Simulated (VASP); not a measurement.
Write the native input for VASP 6.6.1 that does the following.

```
Task                   : single point
Functional             : PBEsol
Potentials or basis    : VASP PAW PBE potentials, release 64 (Sc_sv, Al)
Cutoff                 : 520 eV
k mesh                 : 14 × 14 × 10
Occupations            : gaussian, width 0.1 eV
Spin                   : no spin polarisation
Dipole correction      : no
Further INCAR settings : ALGO = Fast; EDIFF = 1e-06; NBANDS = 22
```

The structure of ScAl lies in POSCAR:

```
ScAl
1.0
    1.5414371215     -5.3366452768      0.0000000000
    1.5414371215      5.3366452768      0.0000000000
    0.0000000000      0.0000000000      4.2049734554
Sc Al
2 2
Direct
    0.8338235550      0.1661764450      0.2500000000
    0.1661764450      0.8338235550      0.7500000000
    0.5677303231      0.4322696769      0.2500000000
    0.4322696769      0.5677303231      0.7500000000
```

These files were run (other wordings do the same):

INCAR

```
PREC = Accurate ; ENCUT = 520
EDIFF = 1E-6 ; ISMEAR = 0
SIGMA = 0.1 ; LREAL = F
LASPH = T ; NELM = 80
ALGO = Fast ; ISIF = 2
LWAVE = F ; LCHARG = F
GGA = PS ; NBANDS = 22
```

KPOINTS

```
Automatic mesh
0
Gamma
  14 14 10
```

Potentials or basis: VASP PAW PBE potentials, release 64 (Sc_sv, Al).

Launch:

```console
$ cat potpaw_PBE.64/Sc_sv/POTCAR potpaw_PBE.64/Al/POTCAR > POTCAR
$ mpirun -np 1 vasp_std > vasp.out
```

It gave:

```
Pressure               : 12.5 GPa
Largest force          : 0.014 eV/Å
Band gap on the k mesh : zero (bands 14 and 15 overlap by 1.56 eV)
```

Caveat: the cell stands under pressure; the PAW data sets were made with another functional, which shifts forces and pressure a little.

It took 19 min on 1 thread of Oxide Virtual Turin-like Processor, on a shared host, peak memory 0.54 GiB.
